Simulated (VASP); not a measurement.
Here is a VASP 6.6.1 calculation.

Contents of INCAR:

```
SYSTEM = Cd3SnS4
PREC = Accurate
ENCUT = 500
EDIFF = 1E-7
ISMEAR = 0
SIGMA = 0.15
LREAL = .False.
LASPH = .True.
NELM = 120
ALGO = Normal
ISIF = 3
LWAVE = .False.
LCHARG = .False.
GGA = PE
IBRION = 2
NSW = 36
EDIFFG = -0.08
GGA_COMPAT = .False.
NELMIN = 4
```

File KPOINTS:

```
Automatic mesh
0
Gamma
  3 3 1
  0 0 0
```

File POSCAR:

```
Cd3SnS4
1.0
    3.8308846900      0.0000000000      0.0000000000
    0.0000000000      3.8308846900      0.0000000000
    0.0000000000      0.0000000000     13.3484676200
Cd Sn S
3 1 4
Direct
    0.5000000000      0.5000000000      0.8616139900
    0.0000000000      0.0000000000      0.1441340000
    0.0000000000      0.0000000000      0.6153920300
    0.5000000000      0.5000000000      0.4001060100
    0.5000000000      0.0000000000      0.0030040000
    0.5000000000      0.0000000000      0.4863730100
    0.0000000000      0.5000000000      0.0030040000
    0.0000000000      0.5000000000      0.4863730100
```

Potentials or basis: VASP PAW PBE potentials, release 64 (Cd, Sn_d, S).

The run is started by

```console
$ cat potpaw_PBE.64/Cd/POTCAR potpaw_PBE.64/Sn_d/POTCAR potpaw_PBE.64/S/POTCAR > POTCAR
$ mpirun -np 1 vasp_std > vasp.out
```

What does it give for the space group after relaxing (to 0.1 Å)?

P4mm (No. 99).

Estimate the band gap on the k mesh.

0.10 eV (least direct gap 0.57 eV).

Predict the relaxed volume.

30.67 Å³/atom.

What does it give for the relaxed cell?

a = 5.119 Å, b = 5.119 Å, c = 9.363 Å, α = 90.00°, β = 90.00°, γ = 90.00°.

Forces on the atoms (eV/Å):
```
Cd   0.000  0.000  0.028
Cd   0.000  0.000  0.031
Cd   0.000  0.000  0.072
Sn   0.000  0.000 -0.018
S    0.000  0.000  0.003
S    0.000  0.000 -0.060
S    0.000  0.000  0.003
S    0.000  0.000 -0.060
```

Caveat: the k points lie up to 0.67 Å⁻¹ apart in the final cell; the volume moved by over 15 % at a fixed basis, so the end points are rough; semilocal functionals underestimate gaps, and a narrow one can read as zero; spin-orbit coupling is left out, which moves the levels of the heavy elements; the relaxation stopped at a loose force limit of 0.08 eV/Å, so its end isn't a converged minimum. A k mesh can miss the band edges.

Run time: the PBE cell relaxation behind this (8 atoms in its input) took 7.8 min of wall time on one MPI rank of Intel Xeon 8481C. The host was shared with other jobs.
